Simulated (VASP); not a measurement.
# Ni (P6/mmm) in VASP: further runs

Runs on Ni. Level: PBE. Tasks: single point, relaxation of cell and atoms.

Everything below comes from runs of VASP 6.6.1. Logs are shortened: lines on timing, memory, paths and dates and some standing lists are left out, and cuts for length are marked.

## 1. The cell of the first run

The structure is hexagonal, space group P6/mmm (No. 191). Conventional cell: a = 3.994 Å, b = 3.994 Å, c = 2.403 Å, α = 90.00°, β = 90.00°, γ = 120.00°. Within 3.2 Å of Ni (site symmetry 6/mmm) lie 14 Ni at 2.40 to 2.60 Å. Within 3.0 Å of Ni (site symmetry -6m2) lie 11 Ni at 2.31 to 2.60 Å.

This isn't the form of Ni at room conditions, which is fcc.

## 2. Single point, PBE

INCAR reads:

```
PREC     = Accurate       # precision mode
ENCUT    = 520            # plane-wave cutoff, eV
EDIFF    = 1E-7           # SCF threshold, eV
ISMEAR   = -1             # smearing method
SIGMA    = 0.1            # smearing width, eV
LREAL    = False          # projectors in reciprocal space
LASPH    = True           # aspherical terms in the spheres
NELM     = 100            # most SCF steps
ALGO     = Normal         # electronic algorithm
ISIF     = 2              # what is computed and relaxed
LWAVE    = False          # write WAVECAR
LCHARG   = False          # write CHGCAR
GGA      = PE             # functional
NBANDS   = 22             # bands
```

KPOINTS reads:

```
Automatic mesh
0
Gamma
  12 12 17
```

POSCAR reads:

```
Ni
1.0
    3.9938654276      0.0000000000      0.0000000000
   -1.9969327138      3.4587889196      0.0000000000
    0.0000000000      0.0000000000      2.4027503927
Ni
3
Direct
    0.0000000000      1.0000000000      1.0000000000
    0.3333333333      0.6666666667      0.5000000000
    0.6666666667      0.3333333333      0.5000000000
```

Potentials or basis: VASP PAW PBE potentials, release 64 (Ni).

The run is started by

```
> cat potpaw_PBE.64/Ni/POTCAR > POTCAR
> mpirun -np 1 vasp_std > vasp.out
```

OUTCAR:

```text
PREC = Accurate
   ENCUT = 520
   EDIFF = 1E-7
   ISMEAR = -1
   LREAL = False
   LASPH = True
   NELM = 100
   ISIF = 2
   GGA = PE

 ion  position               nearest neighbor table
   1  0.000  0.000  0.000-   2 2.60   3 2.60   2 2.60   3 2.60   3 2.60   3 2.60   2 2.60   2 2.60
                             3 2.60   3 2.60   2 2.60   2 2.60
   2  0.333  0.667  0.500-   3 2.31   3 2.31   3 2.31   1 2.60   1 2.60   1 2.60   1 2.60   1 2.60
                             1 2.60
   3  0.667  0.333  0.500-   2 2.31   2 2.31   2 2.31   1 2.60   1 2.60   1 2.60   1 2.60   1 2.60
                             1 2.60

  LATTYP: Found a hexagonal cell.
 ALAT       =     3.9938654276
 C/A-ratio  =     0.6016102536

  Lattice vectors:

 A1 = (   3.9938654276,   0.0000000000,   0.0000000000)
 A2 = (  -1.9969327138,   3.4587889196,   0.0000000000)
 A3 = (   0.0000000000,   0.0000000000,   2.4027503927)

Analysis of symmetry for initial positions (statically):
=====================================================================
 Subroutine PRICEL returns:
 Original cell was already a primitive cell.

 Routine SETGRP: Setting up the symmetry group for a
 hexagonal supercell.

 Subroutine GETGRP returns: Found 24 space group operations
 (whereof 24 operations were pure point group operations)
 out of a pool of 24 trial point group operations.

The static configuration has the point symmetry D_6h.

Analysis of symmetry for dynamics (positions and initial velocities):
=====================================================================
 Subroutine PRICEL returns:
 Original cell was already a primitive cell.

 Routine SETGRP: Setting up the symmetry group for a
 hexagonal supercell.

 Subroutine GETGRP returns: Found 24 space group operations
 (whereof 24 operations were pure point group operations)
 out of a pool of 24 trial point group operations.

The dynamic configuration has the point symmetry D_6h.

 Subroutine INISYM returns: Found 24 space group operations
 (whereof 24 operations are pure point group operations),
 and found     1 'primitive' translations

----------------------------------------------------------------------------------------

                                     Primitive cell

  volume of cell :      33.1914

  direct lattice vectors                    reciprocal lattice vectors
     3.993865428  0.000000000  0.000000000     0.250384000  0.144559270  0.000000000
[... 86 lines left out ...]
   ENCUT  =  520.0 eV  38.22 Ry    6.18 a.u.   7.43  7.43  4.47*2*pi/ulx,y,z
   NELM   =    100;   NELMIN=  2; NELMDL= -5     # of ELM steps
   EDIFF  = 0.1E-06   stopping-criterion for ELM
   LREAL  =      F    real-space projection
   EDIFFG = 0.1E-05   stopping-criterion for IOM
   NSW    =      0    number of steps for IOM
   IBRION =     -1    ionic relax: 0-MD 1-quasi-New 2-CG
   NFREE  =      0    steps in history (QN), initial steepest desc. (CG)
   ISIF   =      2    stress and relaxation
   ISYM   =      2    0-nonsym 1-usesym 2-fastsym
   POTIM  = 0.5000    time-step for ionic-motion
   TEBEG  =    0.0;   TEEND  =   0.0 temperature during run
   PSTRESS=    0.0 pullay stress
   NELECT =      30.0000    total number of electrons
   NUPDOWN=      -1.0000    fix difference up-down
   EMIN   =  10.00;   EMAX   =-10.00  energy-range for DOS
   EFERMI =   0.00;   METHOD = LEGACY
   ISMEAR =    -1;   SIGMA  =   0.10  broadening in eV -4-tet -1-fermi 0-gaus
   EFERMI_NEDOS =   21; number of points for ismear=-14 and -15
   IALGO  =     38    algorithm
   IMIX   =      4    mixing-type and parameters
     AMIX     =   0.40;   BMIX     =  1.00
     AMIX_MAG =   1.60;   BMIX_MAG =  1.00
  volume/ion in A,a.u.               =      11.06        74.66
  Fermi-wavevector in a.u.,A,eV,Ry     =   1.582850  2.991154 34.088245  2.505415
  Thomas-Fermi vector in A             =   2.682711
   LORBIT       =      0    0 simple, 1 ext, 2 COOP (PROOUT), +10 PAW based schemes
   GGA     = PE    functional components
   LHFCALC =     F    Hartree Fock is set to
   AEXX    =    0.0000 exact exchange contribution
   IVDW    =     0    specifies the selected vdW correction
   LEPSILON=     F    determine dielectric tensor
   LRPA    =     F    only Hartree local field effects (RPA)
 non-spin polarized calculation
  energy-cutoff  :      520.00
  volume of cell :       33.19
 maximum number of plane-waves:       933
 NGX is ok and might be reduce to    30
   NGX = 15   NGY = 15   NGZ =  9

 number of electron      29.9999984 magnetization

 Free energy of the ion-electron system (eV)
  ---------------------------------------------------
  ext. energy  EPLUGINS =         0.00000000
  ---------------------------------------------------
  free energy    TOTEN  =       -16.06950210 eV

  energy without entropy =      -15.80996243  energy(sigma->0) =      -15.93973226

 E-fermi :   8.9928     XC(G=0): -13.1453

 val. band max:        8.9924217281   @ k =   0.2500   0.0000   0.0000
 cond. band min:       8.9933766979   @ k =   0.5000   0.0000   0.0588
 fundamental gap:      0.0009549698
 Fermi energy:         8.9928477063

 k-point     1 :       0.0000    0.0000    0.0000
  band No.  band energies     occupation
      1       0.2425      2.00000
      2       5.2245      2.00000
      3       6.3229      2.00000
      4       6.3229      2.00000
      5       6.3432      2.00000
      6       6.3432      2.00000
[... 589 lines left out ...]
     21      21.7515      0.00000
     22      24.8494      0.00000

 [... further k-points ...]

------------------------ aborting loop because EDIFF is reached ----------------------------------------

  FORCE on cell =-STRESS in cart. coord.  units (eV):
  Direction    XX          YY          ZZ          XY          YZ          ZX
  --------------------------------------------------------------------------------------
  -------------------------------------------------------------------------------------
  Total        0.0038731      0.0038731     -0.0309751      0.0000000      0.0000000      0.0000000
  in kB        0.1869581      0.1869581     -1.4951906      0.0000000      0.0000000      0.0000000
  external PRESSURE =      -0.3737581 kB  Pullay stress =       0.0000000 kB

 VOLUME and BASIS-vectors are now :
 -----------------------------------------------------------------------------
  energy-cutoff  :      520.00
  volume of cell :       33.19
      direct lattice vectors                 reciprocal lattice vectors
     3.993865428  0.000000000  0.000000000     0.250384000  0.144559270  0.000000000
    -1.996932714  3.458788920  0.000000000     0.000000000  0.289118539  0.000000000
     0.000000000  0.000000000  2.402750393     0.000000000  0.000000000  0.416189715

 POSITION                                       TOTAL-FORCE (eV/Angst)
 -----------------------------------------------------------------------------------
      0.00000      0.00000      0.00000        -0.000000      0.000000      0.000000
     -0.00000      2.30586      1.20138         0.000000      0.000000      0.000000
      1.99693      1.15293      1.20138        -0.000000     -0.000000      0.000000
 -----------------------------------------------------------------------------------
    total drift:                               -0.000000      0.000000      0.000000

  FREE ENERGIE OF THE ION-ELECTRON SYSTEM (eV)
  ---------------------------------------------------
  free  energy   TOTEN  =       -16.0695021035 eV

  energy  without entropy=      -15.8099624257  energy(sigma->0) =      -15.93973226
```

OSZICAR:

```text
N       E                     dE             d eps       ncg     rms          rms(c)
DAV:   1     0.168240401157E+03    0.16824E+03   -0.13734E+04  7852   0.194E+03
DAV:   2    -0.116372109435E+02   -0.17988E+03   -0.17040E+03  7548   0.317E+02
DAV:   3    -0.189709205080E+02   -0.73337E+01   -0.70020E+01  8328   0.893E+01
DAV:   4    -0.190678179948E+02   -0.96897E-01   -0.96844E-01  9660   0.925E+00
DAV:   5    -0.190704295279E+02   -0.26115E-02   -0.26114E-02  8780   0.134E+00    0.165E+01
DAV:   6    -0.172471319562E+02    0.18233E+01   -0.22993E+01  8160   0.825E+01    0.119E+01
DAV:   7    -0.187325023123E+02   -0.14854E+01   -0.19909E+01  8844   0.921E+01    0.217E+01
DAV:   8    -0.160939551384E+02    0.26385E+01   -0.74427E+00  8778   0.499E+01    0.248E+00
DAV:   9    -0.160777163181E+02    0.16239E-01   -0.30297E-01  7956   0.670E+00    0.108E+00
DAV:  10    -0.160696699354E+02    0.80464E-02   -0.17955E-02  9598   0.207E+00    0.246E-01
DAV:  11    -0.160694987778E+02    0.17116E-03   -0.19725E-03  9470   0.785E-01    0.853E-02
DAV:  12    -0.160695004477E+02   -0.16699E-05   -0.22119E-04 10240   0.252E-01    0.349E-02
DAV:  13    -0.160695045757E+02   -0.41280E-05   -0.30196E-05  9512   0.938E-02    0.112E-02
DAV:  14    -0.160695025810E+02    0.19947E-05   -0.26824E-06  8282   0.215E-02    0.287E-03
DAV:  15    -0.160695020679E+02    0.51314E-06   -0.13413E-07  5812   0.422E-03    0.152E-03
DAV:  16    -0.160695021035E+02   -0.35622E-07   -0.56918E-08  4356   0.486E-03
   1 F= -.16069502E+02 E0= -.15939732E+02  d E =-.259540E+00
```

Wall time 48 s (1 thread of AMD EPYC 9R45 (Zen 5), shared host); peak memory 0.18 GiB.

Results:

```
Free energy            : -16.0695 eV
Pressure               : 0.0 GPa
Band gap on the k mesh : zero (bands 15 and 16 overlap by 0.58 eV)
```

Caveat: the run has no spin polarisation. Spin polarisation is off, so any magnetic state and its effect on volume and gap are missing.

## 3. Single point, PBE (11.51 Å³/atom)

This run uses another cell than the first one, of 11.51 Å³/atom.

INCAR reads:

```
SYSTEM = Ni
PREC = Accurate
ENCUT = 520
EDIFF = 1E-7
ISMEAR = -1
SIGMA = 0.1
LREAL = .FALSE.
LASPH = .TRUE.
NELM = 60
ALGO = Normal
ISIF = 2
LWAVE = .FALSE.
LCHARG = .FALSE.
GGA = PE
NBANDS = 22
```

KPOINTS reads:

```
Automatic mesh
0
G
  12 12 17
  0 0 0
```

POSCAR reads:

```
Ni
1.0
    4.0464223156      0.0000000000      0.0000000000
   -2.0232111578      3.5043045197      0.0000000000
    0.0000000000      0.0000000000      2.4343691554
Ni
3
Direct
    0.0000000000      1.0000000000      1.0000000000
    0.3333333333      0.6666666667      0.5000000000
    0.6666666667      0.3333333333      0.5000000000
```

Potentials or basis: VASP PAW PBE potentials, release 64 (Ni).

The run is started by

```
> cat potpaw_PBE.64/Ni/POTCAR > POTCAR
> mpirun -np 1 vasp_std > vasp.out
```

It took 48 s on 1 thread of AMD EPYC 9R45 (Zen 5), shared host; peak memory 0.19 GiB.

Results (log left out):

```yaml
Free_energy: -16.0402 eV
Pressure: -6.7 GPa
Band_gap_on_the_k_mesh: zero (bands 15 and 16 overlap by 0.55 eV)
```

Stress tensor (GPa, compression positive):
```
-6.78  0.00  0.00
 0.00 -6.78  0.00
 0.00  0.00 -6.68
```

Levels at points of the mesh, in eV from the Fermi level:
```tsv
k point	band 14	band 15	band 16	band 17	band 18	band 19
(0.00, 0.00, 0.00)	-0.91	0.05	0.05	6.08	6.08	6.09
(0.50, 0.00, 0.00)	-0.21	-0.19	-0.12	0.09	0.28	6.14
```

Caveat: the cell stands under tension; the run has no spin polarisation.

(Part 1 of 2 ends here.)
